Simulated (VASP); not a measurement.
Input of a VASP 6.6.1 run:

Contents of INCAR:

```
  PREC = Accurate
  ENCUT = 600
  EDIFF = 1E-7
  ISMEAR = 0
  SIGMA = 0.1
  LREAL = False
  LASPH = True
  NELM = 100
  ALGO = Normal
  ISIF = 3
  LWAVE = False
  LCHARG = False
  GGA = PE
  IBRION = 2
  NSW = 90
  EDIFFG = -0.04
```

KPOINTS

```
Automatic mesh
0
Gamma
  6 6 2
```

POSCAR

```
LiTaBr4
1.0
    4.2384045700      0.0000000000      0.0000000000
   -2.1192022800      3.6705660300      0.0000000000
    0.0000000000      0.0000000000      8.7829358100
Li Ta Br
1 1 4
Direct
    0.0000000000      0.0000000000      0.5000000000
    0.0000000000      0.0000000000      0.0000000000
    0.3333333300      0.6666666700      0.7366909400
    0.3333333300      0.6666666700      0.2633090600
    0.6666666700      0.3333333300      0.7366909400
    0.6666666700      0.3333333300      0.2633090600
```

Potentials or basis: VASP PAW PBE potentials, release 64 (Li_sv, Ta_pv, Br).

Launch:

```sh
$ cat potpaw_PBE.64/Li_sv/POTCAR potpaw_PBE.64/Ta_pv/POTCAR potpaw_PBE.64/Br/POTCAR > POTCAR
$ mpirun -np 1 vasp_std > vasp.out
```

(1) Estimate the relaxed cell.

(2) Predict the relaxed volume.

Answers

(1) a = 5.009 Å, b = 5.009 Å, c = 6.803 Å, α = 90.00°, β = 90.00°, γ = 120.00°.

(2) 24.64 Å³/atom.

Caveat: the cutoff is under 1.25 times the usual one of these potentials, so pressure, stress and relaxed cells hold a basis-set (Pulay) error; a cell axis changed by over 15 % at a fixed basis, so the end point is rough.

The PBE cell relaxation behind this (6 atoms in its input) took 20 min (wall time) on one MPI rank of Intel Xeon Platinum 8259CL (Skylake/Cascade Lake). The host was shared with other jobs, which can slow a run.
